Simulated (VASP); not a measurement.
# Si (I4/mmm) in VASP: further runs

Runs on Si. Level: PBEsol. Tasks: single point.

All numbers are computed with VASP 6.6.1; they aren't measurements. Logs are shortened: lines on timing, memory, paths and dates and some standing lists are left out, and cuts for length are marked.

## Step 1: The cell of the first run

The structure is tetragonal, space group I4/mmm (No. 139). Conventional cell: a = 6.383 Å, b = 6.383 Å, c = 4.158 Å, α = 90.00°, β = 90.00°, γ = 90.00°. Si (site symmetry m2m) has 4 Si at 2.28 to 2.45 Å within 3.0 Å.

## Step 2: Single point, PBEsol (21.18 Å³/atom)

The input, INCAR:

```
SYSTEM = Si
PREC = Accurate
ENCUT = 520
EDIFF = 1E-6
ISMEAR = 0
SIGMA = 0.03
LREAL = .FALSE.
LASPH = .TRUE.
NELM = 80
ALGO = Normal
ISIF = 2
LWAVE = .FALSE.
LCHARG = .FALSE.
GGA = PS
NBANDS = 16
```

The input, KPOINTS:

```
regular mesh
0
G
  12 12 12
  0 0 0
```

The input, POSCAR:

```
Si
1.0
   -3.1913829974      3.1913829974      2.0791860228
    3.1913829974     -3.1913829974      2.0791860228
    3.1913829974      3.1913829974     -2.0791860228
Si
4
Direct
    0.1787304307      0.1787304307      0.3574608614
    0.8212695693      0.8212695693      0.6425391386
    0.1787304307      0.8212695693      0.0000000000
    0.8212695693      0.1787304307      0.0000000000
```

Potentials or basis: VASP PAW PBE potentials, release 64 (Si).

Run with:

```
cat potpaw_PBE.64/Si/POTCAR > POTCAR
mpirun -np 1 vasp_std > vasp.out
```

OUTCAR:

```text
SYSTEM = Si
   PREC = Accurate
   ENCUT = 520
   EDIFF = 1E-6
   ISMEAR = 0
   LREAL = .FALSE.
   LASPH = .TRUE.
   NELM = 80
   ISIF = 2
   GGA = PS

 ion  position               nearest neighbor table
   1  0.179  0.179  0.357-   3 2.28   4 2.28   2 2.45   2 2.45
   2  0.821  0.821  0.643-   3 2.28   4 2.28   1 2.45   1 2.45
   3  0.179  0.821  0.000-   1 2.28   2 2.28   4 2.45   4 2.45
   4  0.821  0.179  0.000-   1 2.28   2 2.28   3 2.45   3 2.45

  LATTYP: Found a body centered tetragonal cell.
 ALAT       =     6.3827659948
 C/A-ratio  =     0.6515000000

  Lattice vectors:

 A1 = (  -3.1913829974,   3.1913829974,   2.0791860228)
 A2 = (   3.1913829974,  -3.1913829974,   2.0791860228)
 A3 = (   3.1913829974,   3.1913829974,  -2.0791860228)

Analysis of symmetry for initial positions (statically):
=====================================================================
 Subroutine PRICEL returns:
 Original cell was already a primitive cell.

 Routine SETGRP: Setting up the symmetry group for a
 body centered tetragonal supercell.

 Subroutine GETGRP returns: Found 16 space group operations
 (whereof 16 operations were pure point group operations)
 out of a pool of 16 trial point group operations.

The static configuration has the point symmetry D_4h.

Analysis of symmetry for dynamics (positions and initial velocities):
=====================================================================
 Subroutine PRICEL returns:
 Original cell was already a primitive cell.

 Routine SETGRP: Setting up the symmetry group for a
 body centered tetragonal supercell.

 Subroutine GETGRP returns: Found 16 space group operations
 (whereof 16 operations were pure point group operations)
 out of a pool of 16 trial point group operations.

The dynamic configuration has the point symmetry D_4h.

 Subroutine INISYM returns: Found 16 space group operations
 (whereof 16 operations are pure point group operations),
 and found     1 'primitive' translations

----------------------------------------------------------------------------------------

                                     Primitive cell

  volume of cell :      84.7054

  direct lattice vectors                    reciprocal lattice vectors
    -3.191382997  3.191382997  2.079186023     0.000000000  0.156671888  0.240478723
     3.191382997 -3.191382997  2.079186023     0.156671888  0.000000000  0.240478723
     3.191382997  3.191382997 -2.079186023     0.156671888  0.156671888  0.000000000

  length of vectors
     4.969191623  4.969191623  4.969191623     0.287012364  0.287012364  0.221567509

  position of ions in fractional coordinates (direct lattice)
     0.178730431  0.178730431  0.357460861
     0.821269569  0.821269569  0.642539139
     0.178730431  0.821269569  0.000000000
     0.821269569  0.178730431  0.000000000

  ion indices of the primitive-cell ions
   primitive index   ion index
                 1           1
                 2           2
                 3           3
                 4           4

----------------------------------------------------------------------------------------

 KPOINTS: regular mesh

Automatic generation of k-mesh.
 Grid dimensions read from file:
 generate k-points for:   12   12   12

 Generating k-lattice:

  Cartesian coordinates                     Fractional coordinates (reciprocal lattice)
     0.000000000  0.013055991  0.020039894     0.083333333  0.000000000  0.000000000
     0.013055991  0.000000000  0.020039894     0.000000000  0.083333333  0.000000000
     0.013055991  0.013055991  0.000000000     0.000000000  0.000000000  0.083333333

  Length of vectors
     0.023917697  0.023917697  0.018463959

  Shift w.r.t. Gamma in fractional coordinates (k-lattice)
     0.000000000  0.000000000  0.000000000

 Subroutine IBZKPT returns following result:
 ===========================================

 Found    163 irreducible k-points:

 Following reciprocal coordinates:
            Coordinates               Weight
  0.000000  0.000000  0.000000      1.000000
  0.083333 -0.000000  0.000000      8.000000
  0.166667 -0.000000  0.000000      8.000000
  0.250000 -0.000000  0.000000      8.000000
  0.333333 -0.000000  0.000000      8.000000
  0.416667 -0.000000  0.000000      8.000000
[... 16 lines left out ...]
  0.500000  0.166667  0.000000     16.000000
 -0.416667  0.166667 -0.000000     16.000000
 [... further k-points ...]
   k-points           NKPTS =    163   k-points in BZ     NKDIM =    163   number of bands    NBANDS=     16
   number of dos      NEDOS =    301   number of ions     NIONS =      4
   total plane-waves  NPLWV =  64000
   dimension x,y,z NGX =    40 NGY =   40 NGZ =   40
   dimension x,y,z NGXF=    80 NGYF=   80 NGZF=   80
   ions per type =               4
   NGX,Y,Z   is equivalent  to a cutoff of  13.38, 13.38, 13.38 a.u.
   NGXF,Y,Z  is equivalent  to a cutoff of  26.76, 26.76, 26.76 a.u.
 SYSTEM =  Si
   PREC   = accura    normal or accurate (medium, high low for compatibility)
   ISTART =      0    job   : 0-new  1-cont  2-samecut
   ICHARG =      2    charge: 1-file 2-atom 10-const
   ISPIN  =      1    spin polarized calculation?
   LNONCOLLINEAR =      F non collinear calculations
   LSORBIT =      F    spin-orbit coupling
   LASPH  =      T    aspherical Exc in radial PAW
   ENCUT  =  520.0 eV  38.22 Ry    6.18 a.u.   9.24  9.24  9.24*2*pi/ulx,y,z
   NELM   =     80;   NELMIN=  2; NELMDL= -5     # of ELM steps
   EDIFF  = 0.1E-05   stopping-criterion for ELM
   LREAL  =      F    real-space projection
   EDIFFG = 0.1E-04   stopping-criterion for IOM
   NSW    =      0    number of steps for IOM
   IBRION =     -1    ionic relax: 0-MD 1-quasi-New 2-CG
   NFREE  =      0    steps in history (QN), initial steepest desc. (CG)
   ISIF   =      2    stress and relaxation
   ISYM   =      2    0-nonsym 1-usesym 2-fastsym
   POTIM  = 0.5000    time-step for ionic-motion
   TEBEG  =    0.0;   TEEND  =   0.0 temperature during run
   PSTRESS=    0.0 pullay stress
   NELECT =      16.0000    total number of electrons
   NUPDOWN=      -1.0000    fix difference up-down
   EMIN   =  10.00;   EMAX   =-10.00  energy-range for DOS
   EFERMI =   0.00;   METHOD = LEGACY
   ISMEAR =     0;   SIGMA  =   0.03  broadening in eV -4-tet -1-fermi 0-gaus
   EFERMI_NEDOS =   21; number of points for ismear=-14 and -15
   IALGO  =     38    algorithm
   IMIX   =      4    mixing-type and parameters
     AMIX     =   0.40;   BMIX     =  1.00
     AMIX_MAG =   1.60;   BMIX_MAG =  1.00
  volume/ion in A,a.u.               =      21.18       142.91
  Fermi-wavevector in a.u.,A,eV,Ry     =   0.939315  1.775047 12.004584  0.882312
  Thomas-Fermi vector in A             =   2.066614
   LORBIT       =      0    0 simple, 1 ext, 2 COOP (PROOUT), +10 PAW based schemes
   GGA     = PS    functional components
   LHFCALC =     F    Hartree Fock is set to
   AEXX    =    0.0000 exact exchange contribution
   IVDW    =     0    specifies the selected vdW correction
   LEPSILON=     F    determine dielectric tensor
   LRPA    =     F    only Hartree local field effects (RPA)
 non-spin polarized calculation
 Gauss-broadening in eV      SIGMA  =   0.03
  energy-cutoff  :      520.00
  volume of cell :       84.71
 maximum number of plane-waves:      2303
 NGX is ok and might be reduce to    40

 number of electron      16.0000000 magnetization

 Free energy of the ion-electron system (eV)
  ---------------------------------------------------
  ext. energy  EPLUGINS =         0.00000000
  ---------------------------------------------------
  free energy    TOTEN  =       -22.11430340 eV

  energy without entropy =      -22.11404307  energy(sigma->0) =      -22.11417324

 E-fermi :   5.2631     XC(G=0):  -9.2681

 val. band max:        5.2518951219   @ k =  -0.4167   0.4167   0.3333
 cond. band min:       5.2745322050   @ k =  -0.4167   0.5000   0.3333
 fundamental gap:      0.0226370831
 Fermi energy:         5.2631396754

 k-point     1 :       0.0000    0.0000    0.0000
  band No.  band energies     occupation
      1      -6.7330      2.00000
      2      -1.4758      2.00000
      3      -0.1830      2.00000
      4      -0.1830      2.00000
      5       1.5036      2.00000
      6       3.5448      2.00000
[... 8 lines left out ...]
     15       9.8728      0.00000
     16      12.2561      0.00000

 k-point     2 :       0.0833   -0.0000    0.0000
  band No.  band energies     occupation
      1      -6.6667      2.00000
      2      -1.5793      2.00000
      3      -0.3346      2.00000
      4      -0.0293      2.00000
      5       1.5739      2.00000
      6       3.1882      2.00000
[... 8 lines left out ...]
     15       9.8054      0.00000
     16      12.5250      0.00000

 k-point     3 :       0.1667   -0.0000    0.0000
  band No.  band energies     occupation
      1      -6.4709      2.00000
      2      -1.7695      2.00000
      3      -0.7363      2.00000
      4       0.2322      2.00000
      5       1.6928      2.00000
      6       2.4920      2.00000
[... 8 lines left out ...]
     15      10.3865      0.00000
     16      13.2519      0.00000

 k-point     4 :       0.2500   -0.0000    0.0000
  band No.  band energies     occupation
      1      -6.1578      2.00000
      2      -1.9222      2.00000
      3      -1.3169      2.00000
      4       0.2739      2.00000
      5       1.6555      2.00000
      6       1.9813      2.00000
[... 8 lines left out ...]
     15      11.6151      0.00000
     16      11.6689      0.00000
[... 324 lines left out ...]
 k-point    22 :       0.4167    0.1667    0.0000
  band No.  band energies     occupation
      1      -5.1148      2.00000
      2      -2.9131      2.00000
      3      -2.3600      2.00000
      4      -0.1520      2.00000
      5       1.0465      2.00000
      6       2.6621      2.00000
[... 8 lines left out ...]
     15      11.9444      0.00000
     16      12.6149      0.00000

 k-point    23 :       0.5000    0.1667    0.0000
  band No.  band energies     occupation
      1      -5.3994      2.00000
      2      -2.9871      2.00000
      3      -2.0496      2.00000
      4       0.1874      2.00000
      5       1.1803      2.00000
      6       2.6830      2.00000
[... 8 lines left out ...]
     15      11.3972      0.00000
     16      12.0545      0.00000

 k-point    24 :      -0.4167    0.1667   -0.0000
  band No.  band energies     occupation
      1      -5.7988      2.00000
      2      -2.9904      2.00000
      3      -1.4848      2.00000
      4       0.5329      2.00000
      5       1.5125      2.00000
      6       2.7106      2.00000
[... 8 lines left out ...]
     15      11.3962      0.00000
     16      11.5804      0.00000

 [... further k-points ...]

------------------------ aborting loop because EDIFF is reached ----------------------------------------

  FORCE on cell =-STRESS in cart. coord.  units (eV):
  Direction    XX          YY          ZZ          XY          YZ          ZX
  --------------------------------------------------------------------------------------
  -------------------------------------------------------------------------------------
  Total        3.9599470      3.9599470     -6.4090233      0.0000000      0.0000000      0.0000000
  in kB       74.9011977     74.9011977   -121.2247340      0.0000000      0.0000000      0.0000000
  external PRESSURE =       9.5258871 kB  Pullay stress =       0.0000000 kB

 VOLUME and BASIS-vectors are now :
 -----------------------------------------------------------------------------
  energy-cutoff  :      520.00
  volume of cell :       84.71
      direct lattice vectors                 reciprocal lattice vectors
    -3.191382997  3.191382997  2.079186023     0.000000000  0.156671888  0.240478723
     3.191382997 -3.191382997  2.079186023     0.156671888  0.000000000  0.240478723
     3.191382997  3.191382997 -2.079186023     0.156671888  0.156671888  0.000000000

 POSITION                                       TOTAL-FORCE (eV/Angst)
 -----------------------------------------------------------------------------------
      1.14079      1.14079      0.00000         1.106804      1.106804     -0.000000
      2.05059      2.05059      2.07919        -1.106804     -1.106804      0.000000
      2.05059     -2.05059      2.07919        -1.106804      1.106804      0.000000
     -2.05059      2.05059      2.07919         1.106804     -1.106804      0.000000
 -----------------------------------------------------------------------------------
    total drift:                               -0.000000     -0.000000      0.000000

  FREE ENERGIE OF THE ION-ELECTRON SYSTEM (eV)
  ---------------------------------------------------
  free  energy   TOTEN  =       -22.1143034005 eV

  energy  without entropy=      -22.1140430713  energy(sigma->0) =      -22.11417324
```

It took 4.8 min on 1 thread of Intel Xeon 8259CL, shared host; peak memory 0.33 GiB.

What came out:

```yaml
Free_energy: -22.1143 eV
Pressure: 1.0 GPa
Largest_force: 1.565 eV/Å
Band_gap_on_the_k_mesh: zero (bands 8 and 9 overlap by 0.38 eV)
```

Forces in eV/Å, atoms in the order of the input:
```
Si   1.107  1.107  0.000
Si  -1.107 -1.107  0.000
Si  -1.107  1.107  0.000
Si   1.107 -1.107  0.000
```

Caveat: the stress differs along the axes, from -12 to 7 GPa; semilocal functionals underestimate gaps, and a narrow one can read as zero; the PAW data sets were made with another functional, which shifts forces and pressure a little.

## Step 3: Single point, PBEsol (21.18 Å³/atom)

The input, INCAR:

```
SYSTEM = Si
  ALGO = Normal
  EDIFF = 1E-6
  ENCUT = 520
  GGA = PS
  ISIF = 2
  ISMEAR = 0
  LASPH = .True.
  LCHARG = .False.
  LREAL = .False.
  LWAVE = .False.
  NBANDS = 16
  NELM = 60
  PREC = Accurate
  SIGMA = 0.03
```

The input, KPOINTS:

```
k-points
0
Gamma
  12 12 12
  0 0 0
```

The input, POSCAR:

```
Si
1.0
   -3.4124672615      3.4124672615      1.8185038036
    3.4124672615     -3.4124672615      1.8185038036
    3.4124672615      3.4124672615     -1.8185038036
Si
4
Direct
    0.1787304307      0.1787304307      0.3574608614
    0.8212695693      0.8212695693      0.6425391386
    0.1787304307      0.8212695693      0.0000000000
    0.8212695693      0.1787304307      0.0000000000
```

Potentials or basis: VASP PAW PBE potentials, release 64 (Si).

Run with:

```
cat potpaw_PBE.64/Si/POTCAR > POTCAR
mpirun -np 1 vasp_std > vasp.out
```

Run time: 5.9 min. Hardware: 1 thread of Intel Xeon 8259CL, shared host; peak memory 0.33 GiB.

It converged, with:

```yaml
Free_energy: -22.3410 eV
Pressure: 0.9 GPa
Largest_force: 0.882 eV/Å
Band_gap_on_the_k_mesh: zero (bands 8 and 9 overlap by 0.11 eV)
```

Forces in eV/Å, atoms in the order of the input:
```
Si  -0.624 -0.624  0.000
Si   0.624  0.624  0.000
Si   0.624 -0.624  0.000
Si  -0.624  0.624  0.000
```

Stress tensor (GPa, compression positive):
```
-3.92  0.00  0.00
 0.00 -3.92  0.00
 0.00  0.00 10.61
```

Levels at points of the mesh, in eV from the Fermi level:
```
           k point  band 5  band 6  band 7  band 8  band 9  band 10  band 11  band 12
(0.00, 0.00, 0.00)   -3.80   -1.03   -1.03   -0.45    1.10     1.10     2.13     2.79
(0.50, 0.00, 0.00)   -4.41   -3.51   -2.25   -1.66    0.67     1.98     2.74     3.31
(0.50, 0.50, 0.00)   -3.00   -2.28   -1.43   -1.13    1.75     2.27     2.49     3.52
(0.50, 0.50, 0.50)   -2.27   -0.16   -0.16    0.04    1.16     2.68     2.68     4.25
```

Caveat: the stress differs along the axes, from -4 to 11 GPa; semilocal functionals underestimate gaps, and a narrow one can read as zero; the PAW data sets were made with another functional, which shifts forces and pressure a little.

The gap in the log of VASP goes by the Fermi energy; the results here count the filled bands.